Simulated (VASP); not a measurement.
# W2O3 (Pn-3m) in VASP: single point with PBE

Aim: the single point of W2O3 with PBE.

Program: VASP 6.6.1. These are calculated values, not measurements. Logs are shortened: lines on timing, memory, paths and dates and some standing lists are left out, and cuts for length are marked.

## Step 1: The cell of the first run

It takes space group Pn-3m (No. 224, cubic). Conventional cell: a = 4.916 Å, b = 4.916 Å, c = 4.916 Å, α = 90.00°, β = 90.00°, γ = 90.00°. W (site symmetry -3m) has 6 O at 2.13 Å within 2.8 Å. Within 2.8 Å of O (site symmetry -42m) lie 4 W at 2.13 Å and 4 O at 2.46 Å.

## Step 2: Single point, PBE

Contents of INCAR:

```
PREC = Accurate
ENCUT = 520
EDIFF = 1E-6
ISMEAR = -1
SIGMA = 0.06122561905347299
LREAL = False
LASPH = True
NELM = 100
ALGO = Normal
ISIF = 2
LWAVE = False
LCHARG = False
GGA = PE
NBANDS = 57
```

Contents of KPOINTS:

```
regular mesh
0
Gamma
  12 12 12
```

Contents of POSCAR:

```
W2O3
1.0
    4.9164776043      0.0000000000      0.0000000000
    0.0000000000      4.9164776043      0.0000000000
    0.0000000000      0.0000000000      4.9164776043
W O
4 6
Direct
    0.2500000000      0.2500000000      0.2500000000
    0.7500000000      0.7500000000      0.2500000000
    0.7500000000      0.2500000000      0.7500000000
    0.2500000000      0.7500000000      0.7500000000
    0.5000000000      0.0000000000      0.0000000000
    0.0000000000      0.5000000000      0.0000000000
    0.0000000000      0.0000000000      0.5000000000
    0.5000000000      0.5000000000      0.0000000000
    0.5000000000      0.0000000000      0.5000000000
    0.0000000000      0.5000000000      0.5000000000
```

Potentials or basis: VASP PAW PBE potentials, release 64 (W_sv, O).

Launch:

```console
$ cat potpaw_PBE.64/W_sv/POTCAR potpaw_PBE.64/O/POTCAR > POTCAR
$ mpirun -np 1 vasp_std > vasp.out
```

OUTCAR:

```text
PREC = Accurate
   ENCUT = 520
   EDIFF = 1E-6
   ISMEAR = -1
   LREAL = False
   LASPH = True
   NELM = 100
   ISIF = 2
   GGA = PE

 ion  position               nearest neighbor table
   1  0.250  0.250  0.250-   5 2.13   6 2.13   7 2.13   8 2.13   9 2.13  10 2.13   2 3.48   3 3.48
                             4 3.48   3 3.48   4 3.48   2 3.48   4 3.48   4 3.48   2 3.48   3 3.48
   2  0.750  0.750  0.250-   5 2.13   6 2.13   7 2.13   8 2.13   9 2.13  10 2.13   1 3.48   3 3.48
                             4 3.48   3 3.48   4 3.48   1 3.48   3 3.48   3 3.48   1 3.48   4 3.48
   3  0.750  0.250  0.750-   5 2.13   6 2.13   7 2.13   8 2.13   9 2.13  10 2.13   1 3.48   2 3.48
                             4 3.48   1 3.48   2 3.48   2 3.48   4 3.48   2 3.48   1 3.48   4 3.48
   4  0.250  0.750  0.750-   5 2.13   6 2.13   7 2.13   8 2.13   9 2.13  10 2.13   1 3.48   2 3.48
                             3 3.48   1 3.48   2 3.48   1 3.48   3 3.48   1 3.48   2 3.48   3 3.48
   5  0.500  0.000  0.000-   1 2.13   2 2.13   3 2.13   4 2.13
   6  0.000  0.500  0.000-   1 2.13   2 2.13   3 2.13   4 2.13
   7  0.000  0.000  0.500-   1 2.13   2 2.13   3 2.13   4 2.13
   8  0.500  0.500  0.000-   1 2.13   2 2.13   3 2.13   4 2.13
   9  0.500  0.000  0.500-   1 2.13   2 2.13   3 2.13   4 2.13
  10  0.000  0.500  0.500-   1 2.13   2 2.13   3 2.13   4 2.13

  LATTYP: Found a simple cubic cell.
 ALAT       =     4.9164776043

  Lattice vectors:

 A1 = (   4.9164776043,   0.0000000000,   0.0000000000)
 A2 = (   0.0000000000,   4.9164776043,   0.0000000000)
 A3 = (   0.0000000000,   0.0000000000,   4.9164776043)

Analysis of symmetry for initial positions (statically):
=====================================================================
 Subroutine PRICEL returns:
 Original cell was already a primitive cell.

 Routine SETGRP: Setting up the symmetry group for a
 simple cubic supercell.

 Subroutine GETGRP returns: Found 48 space group operations
 (whereof 24 operations were pure point group operations)
 out of a pool of 48 trial point group operations.

The static configuration has the point symmetry T_d .
 The point group associated with its full space group is O_h .

Analysis of symmetry for dynamics (positions and initial velocities):
=====================================================================
 Subroutine PRICEL returns:
 Original cell was already a primitive cell.

 Routine SETGRP: Setting up the symmetry group for a
 simple cubic supercell.

 Subroutine GETGRP returns: Found 48 space group operations
 (whereof 24 operations were pure point group operations)
 out of a pool of 48 trial point group operations.

The dynamic configuration has the point symmetry T_d .
 The point group associated with its full space group is O_h .

 Subroutine INISYM returns: Found 48 space group operations
 (whereof 24 operations are pure point group operations),
 and found     1 'primitive' translations

----------------------------------------------------------------------------------------

                                     Primitive cell

  volume of cell :     118.8399

  direct lattice vectors                    reciprocal lattice vectors
     4.916477604  0.000000000  0.000000000     0.203397652  0.000000000  0.000000000
     0.000000000  4.916477604  0.000000000     0.000000000  0.203397652  0.000000000
     0.000000000  0.000000000  4.916477604     0.000000000  0.000000000  0.203397652

  length of vectors
     4.916477604  4.916477604  4.916477604     0.203397652  0.203397652  0.203397652

  position of ions in fractional coordinates (direct lattice)
     0.250000000  0.250000000  0.250000000
     0.750000000  0.750000000  0.250000000
     0.750000000  0.250000000  0.750000000
     0.250000000  0.750000000  0.750000000
     0.500000000  0.000000000  0.000000000
     0.000000000  0.500000000  0.000000000
     0.000000000  0.000000000  0.500000000
     0.500000000  0.500000000  0.000000000
     0.500000000  0.000000000  0.500000000
     0.000000000  0.500000000  0.500000000

  ion indices of the primitive-cell ions
   primitive index   ion index
                 1           1
                 2           2
                 3           3
                 4           4
                 5           5
                 6           6
                 7           7
                 8           8
                 9           9
                10          10

----------------------------------------------------------------------------------------

 KPOINTS: regular mesh

Automatic generation of k-mesh.
 Grid dimensions read from file:
 generate k-points for:   12   12   12

 Generating k-lattice:

  Cartesian coordinates                     Fractional coordinates (reciprocal lattice)
     0.016949804  0.000000000  0.000000000     0.083333333  0.000000000  0.000000000
     0.000000000  0.016949804  0.000000000     0.000000000  0.083333333  0.000000000
     0.000000000  0.000000000  0.016949804     0.000000000  0.000000000  0.083333333

  Length of vectors
     0.016949804  0.016949804  0.016949804

  Shift w.r.t. Gamma in fractional coordinates (k-lattice)
     0.000000000  0.000000000  0.000000000

 Subroutine IBZKPT returns following result:
 ===========================================

 Found     84 irreducible k-points:

 Following reciprocal coordinates:
            Coordinates               Weight
  0.000000  0.000000  0.000000      1.000000
  0.083333  0.000000  0.000000      6.000000
  0.166667  0.000000  0.000000      6.000000
  0.250000  0.000000  0.000000      6.000000
  0.333333  0.000000  0.000000      6.000000
  0.416667  0.000000  0.000000      6.000000
[... 16 lines left out ...]
  0.333333  0.333333  0.000000     12.000000
  0.416667  0.333333  0.000000     24.000000
 [... further k-points ...]
   k-points           NKPTS =     84   k-points in BZ     NKDIM =     84   number of bands    NBANDS=     57
   number of dos      NEDOS =    301   number of ions     NIONS =     10
   total plane-waves  NPLWV =  64000
   dimension x,y,z NGX =    40 NGY =   40 NGZ =   40
   dimension x,y,z NGXF=    80 NGYF=   80 NGZF=   80
   ions per type =               4   6
   NGX,Y,Z   is equivalent  to a cutoff of  13.53, 13.53, 13.53 a.u.
   NGXF,Y,Z  is equivalent  to a cutoff of  27.05, 27.05, 27.05 a.u.
 SYSTEM =  unknown system
   PREC   = accura    normal or accurate (medium, high low for compatibility)
   ISTART =      0    job   : 0-new  1-cont  2-samecut
   ICHARG =      2    charge: 1-file 2-atom 10-const
   ISPIN  =      1    spin polarized calculation?
   LNONCOLLINEAR =      F non collinear calculations
   LSORBIT =      F    spin-orbit coupling
   LASPH  =      T    aspherical Exc in radial PAW
   ENCUT  =  520.0 eV  38.22 Ry    6.18 a.u.   9.14  9.14  9.14*2*pi/ulx,y,z
   NELM   =    100;   NELMIN=  2; NELMDL= -5     # of ELM steps
   EDIFF  = 0.1E-05   stopping-criterion for ELM
   LREAL  =      F    real-space projection
   EDIFFG = 0.1E-04   stopping-criterion for IOM
   NSW    =      0    number of steps for IOM
   IBRION =     -1    ionic relax: 0-MD 1-quasi-New 2-CG
   NFREE  =      0    steps in history (QN), initial steepest desc. (CG)
   ISIF   =      2    stress and relaxation
   ISYM   =      2    0-nonsym 1-usesym 2-fastsym
   POTIM  = 0.5000    time-step for ionic-motion
   TEBEG  =    0.0;   TEEND  =   0.0 temperature during run
   PSTRESS=    0.0 pullay stress
   NELECT =      92.0000    total number of electrons
   NUPDOWN=      -1.0000    fix difference up-down
   EMIN   =  10.00;   EMAX   =-10.00  energy-range for DOS
   EFERMI =   0.00;   METHOD = LEGACY
   ISMEAR =    -1;   SIGMA  =   0.06  broadening in eV -4-tet -1-fermi 0-gaus
   EFERMI_NEDOS =   21; number of points for ismear=-14 and -15
   IALGO  =     38    algorithm
   IMIX   =      4    mixing-type and parameters
     AMIX     =   0.40;   BMIX     =  1.00
     AMIX_MAG =   1.60;   BMIX_MAG =  1.00
  volume/ion in A,a.u.               =      11.88        80.20
  Fermi-wavevector in a.u.,A,eV,Ry     =   1.503200  2.840636 30.743855  2.259610
  Thomas-Fermi vector in A             =   2.614341
   LORBIT       =      0    0 simple, 1 ext, 2 COOP (PROOUT), +10 PAW based schemes
   GGA     = PE    functional components
[... 5 lines left out ...]
 non-spin polarized calculation
  energy-cutoff  :      520.00
  volume of cell :      118.84
 maximum number of plane-waves:      3220
 NGX is ok and might be reduce to    40

 number of electron      91.9999981 magnetization

 Free energy of the ion-electron system (eV)
  ---------------------------------------------------
  ext. energy  EPLUGINS =         0.00000000
  ---------------------------------------------------
  free energy    TOTEN  =       -90.52429411 eV

  energy without entropy =      -90.32319767  energy(sigma->0) =      -90.42374589

 E-fermi :   8.3922     XC(G=0): -12.1994

 val. band max:        8.3915904418   @ k =   0.1667   0.1667   0.0000
 cond. band min:       8.3928837552   @ k =   0.4167   0.2500   0.0833
 fundamental gap:      0.0012933134
 Fermi energy:         8.3921676466

 k-point     1 :       0.0000    0.0000    0.0000
  band No.  band energies     occupation
      1     -67.0042      2.00000
      2     -66.9944      2.00000
      3     -66.9944      2.00000
      4     -66.9944      2.00000
      5     -31.4247      2.00000
      6     -31.4247      2.00000
[... 49 lines left out ...]
     56      11.5205      0.00000
     57      12.1716      0.00000

 k-point     2 :       0.0833    0.0000    0.0000
  band No.  band energies     occupation
      1     -67.0040      2.00000
      2     -66.9946      2.00000
      3     -66.9944      2.00000
      4     -66.9944      2.00000
      5     -31.4218      2.00000
      6     -31.4210      2.00000
[... 49 lines left out ...]
     56      11.6103      0.00000
     57      12.1217      0.00000
[... 1258 lines left out ...]
     56      11.9516      0.00000
     57      12.1390      0.00000

 k-point    24 :       0.4167    0.3333    0.0000
  band No.  band energies     occupation
      1     -66.9991      2.00000
      2     -66.9972      2.00000
      3     -66.9959      2.00000
      4     -66.9953      2.00000
      5     -31.3530      2.00000
      6     -31.3315      2.00000
[... 49 lines left out ...]
     56      11.9048      0.00000
     57      12.0817      0.00000

 [... further k-points ...]

------------------------ aborting loop because EDIFF is reached ----------------------------------------

  FORCE on cell =-STRESS in cart. coord.  units (eV):
  Direction    XX          YY          ZZ          XY          YZ          ZX
  --------------------------------------------------------------------------------------
  -------------------------------------------------------------------------------------
  Total       -6.2152929     -6.2152929     -6.2152929     -0.0000000      0.0000000     -0.0000000
  in kB      -83.7934332    -83.7934332    -83.7934332     -0.0000000      0.0000000     -0.0000000
  external PRESSURE =     -83.7934332 kB  Pullay stress =       0.0000000 kB

 VOLUME and BASIS-vectors are now :
 -----------------------------------------------------------------------------
  energy-cutoff  :      520.00
  volume of cell :      118.84
      direct lattice vectors                 reciprocal lattice vectors
     4.916477604  0.000000000  0.000000000     0.203397652  0.000000000  0.000000000
     0.000000000  4.916477604  0.000000000     0.000000000  0.203397652  0.000000000
     0.000000000  0.000000000  4.916477604     0.000000000  0.000000000  0.203397652

 POSITION                                       TOTAL-FORCE (eV/Angst)
 -----------------------------------------------------------------------------------
      1.22912      1.22912      1.22912        -0.000000      0.000000      0.000000
      3.68736      3.68736      1.22912         0.000000     -0.000000      0.000000
      3.68736      1.22912      3.68736        -0.000000      0.000000      0.000000
      1.22912      3.68736      3.68736        -0.000000      0.000000     -0.000000
      2.45824      0.00000      0.00000         0.000000     -0.000000     -0.000000
      0.00000      2.45824      0.00000         0.000000     -0.000000     -0.000000
      0.00000      0.00000      2.45824         0.000000     -0.000000      0.000000
      2.45824      2.45824      0.00000         0.000000     -0.000000      0.000000
      2.45824      0.00000      2.45824         0.000000     -0.000000     -0.000000
      0.00000      2.45824      2.45824         0.000000     -0.000000      0.000000
 -----------------------------------------------------------------------------------
    total drift:                               -0.000000      0.000000     -0.000000

  FREE ENERGIE OF THE ION-ELECTRON SYSTEM (eV)
  ---------------------------------------------------
  free  energy   TOTEN  =       -90.5242941099 eV

  energy  without entropy=      -90.3231976693  energy(sigma->0) =      -90.42374589
```

Run time: 10 min. Hardware: 1 thread of Intel Xeon 8481C, shared host; peak memory 0.52 GiB.

What came out:

```
Free energy            : -90.5243 eV
Pressure               : -8.4 GPa
Band gap on the k mesh : zero (bands 46 and 47 overlap by 0.28 eV)
```

Levels at points of the mesh, in eV from the Fermi level:
```csv
k point,band 44,band 45,band 46,band 47,band 48,band 49
"(0.00, 0.00, 0.00)",-0.94,-0.49,-0.49,0.76,0.76,0.76
"(0.50, 0.00, 0.00)",-0.24,0.09,0.09,0.21,0.21,0.47
"(0.50, 0.50, 0.00)",-0.55,-0.20,-0.20,0.05,0.05,0.95
"(0.50, 0.50, 0.50)",-0.70,0.01,0.01,0.13,0.13,0.13
```

Caveat: the cell stands under tension; spin-orbit coupling is left out, which moves the levels of the heavy elements.
